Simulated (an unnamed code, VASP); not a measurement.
TlBi: VASP beside the unnamed code

```xyz
2
Lattice="0.0000 3.2230 3.2230 3.2230 0.0000 3.2230 3.2230 3.2230 0.0000" Properties=species:S:1:pos:R:3 pbc="T T T"
Tl    0.0000    0.0000    0.0000
Bi    3.2230    3.2230    3.2230
```

Alike in both runs: task electric field gradients; functional LDA; k mesh 9 × 9 × 9; occupations fermi-dirac, width 0.05 eV; no spin polarisation.

|  | VASP | unnamed code |
| --- | --- | --- |
| version | VASP 6.6.1 | unnamed code |
| potentials or method | VASP PAW LDA potentials, release 64 (Tl_d, Bi_d) | PAW with the unnamed code's default frozen-core files, scalar-relativistic |
| plane-wave cutoff (eV) | 520 | 420 |
| valence electrons in the cell | 28 | 28 |

|  | VASP | unnamed code | unnamed code less VASP |
| --- | --- | --- | --- |
| pressure (GPa) | -3.9 | -3.9 | -0.03 |

LDA's correlation is that of Perdew and Zunger in VASP and of Perdew and Wang (1992) in the unnamed code.

Neither program's run includes spin-orbit coupling.

Time and hardware:

- unnamed code: 9.6 s of wall time on 1 thread of an Arm Neoverse N1, started by `dft run input.yaml --threads 1 --pin off --max-ram 2048MiB --backend cpu --events-out ev --progress --plain --runs-dir out`.

Each run was timed once on a host shared with other jobs, which can slow it. A run may also have computed things that aren't shown. The unnamed code was a development build. These times show the scale of the cost.
